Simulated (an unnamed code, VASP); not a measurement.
## One calculation of ScAl4, two programs

File INCAR:

```
SYSTEM = ScAl4
ALGO = Fast
EDIFF = 1E-6
ENCUT = 520
GGA = PE
ISIF = 2
ISMEAR = 0
LASPH = .TRUE.
LCHARG = .TRUE.
LELF = .TRUE.
LREAL = .FALSE.
LVHAR = .TRUE.
LWAVE = .FALSE.
NBANDS = 34
NELM = 80
PREC = Accurate
SIGMA = 0.1
```

File KPOINTS:

```
k-points
0
G
  6 6 1
  0 0 0
```

File POSCAR:

```
ScAl4
1.0
    2.8706007700      0.0000000000      0.0000000000
   -1.4353003800      2.4860131900      0.0000000000
    0.0000000000      0.0000000000     22.6825739300
Sc Al
2 8
Direct
    0.3333333300      0.6666666700      0.7500000000
    0.6666666700      0.3333333300      0.2500000000
    0.3333333300      0.6666666700      0.9500000000
    0.3333333300      0.6666666700      0.1500000000
    0.3333333300      0.6666666700      0.3500000000
    0.3333333300      0.6666666700      0.5500000000
    0.6666666700      0.3333333300      0.0500000000
    0.6666666700      0.3333333300      0.4500000000
    0.6666666700      0.3333333300      0.6500000000
    0.6666666700      0.3333333300      0.8500000000
```

Input for the unnamed code:

```yaml
crystal:
  lattice:
    - [2.87060077, 0.0, 0.0]
    - [-1.43530038, 2.48601319, 0.0]
    - [0.0, 0.0, 22.68257393]
  atoms:
    - { symbol: Sc, position: [0.33333333, 0.66666667, 0.75] }
    - { symbol: Sc, position: [0.66666667, 0.33333333, 0.25] }
    - { symbol: Al, position: [0.33333333, 0.66666667, 0.95] }
    - { symbol: Al, position: [0.33333333, 0.66666667, 0.15] }
    - { symbol: Al, position: [0.33333333, 0.66666667, 0.35] }
    - { symbol: Al, position: [0.33333333, 0.66666667, 0.55] }
    - { symbol: Al, position: [0.66666667, 0.33333333, 0.05] }
    - { symbol: Al, position: [0.66666667, 0.33333333, 0.45] }
    - { symbol: Al, position: [0.66666667, 0.33333333, 0.65] }
    - { symbol: Al, position: [0.66666667, 0.33333333, 0.85] }
basis:
  ecutwfc: 420
kpoints:
  mp_grid: { grid: [6, 6, 1] }
hamiltonian:
  xc: pbe
scf:
  occupations: { method: gaussian, width: 0.1 }
  lower_state_search: "off"
output:
  forces: true
  stress: true
  eigenvalues: true
```

Alike in both runs: task single point; functional PBE; k mesh 6 × 6 × 1; occupations gaussian, width 0.1 eV; no spin polarisation.

```csv
,VASP,unnamed code
version,VASP 6.6.1,unnamed code
potentials or method,"VASP PAW PBE potentials, release 64 (Sc_sv, Al)","scalar-relativistic, plane waves, PAW"
plane-wave cutoff (eV),520,420
valence electrons in the cell,46,46
```

|  | VASP | unnamed code | unnamed code less VASP |
| --- | --- | --- | --- |
| gap on the k mesh at the Fermi level (eV) | none | none | - |
| pressure (GPa) | 10.6 | 10.6 | -0.04 |
| traceless stress, the component that is largest in VASP (GPa) | -1.09 | -1.09 | +0.002 |
| rms of the force components (eV/Å) | 0.289 | 0.283 | -0.0054 |

Atom by atom the forces differ by 0.005 eV/Å (rms over components). A gap of «none» marks a metal or a gap that the smearing closes.

The k mesh is coarse, so the values compare programs but aren't converged.

Cost of the runs:

|  | unnamed code | VASP |
| --- | --- | --- |
| wall time | 2.6 s | not given |
| run on | 1 thread | 1 core |
| processor | Arm Neoverse V2 | Intel Xeon 6975P-C (Granite Rapids) |
| launch command | `dft run input.yaml --threads 1 --pin off --max-ram 2560MiB --backend cpu --events-out ev --progress --plain --runs-dir out` | `mpirun -np 1 vasp_std > vasp.out` |

Each time is that of a single run on a host shared with other jobs, which can slow it. A run may also have computed things that aren't shown. The unnamed code was a development build. These times show the scale of the cost.
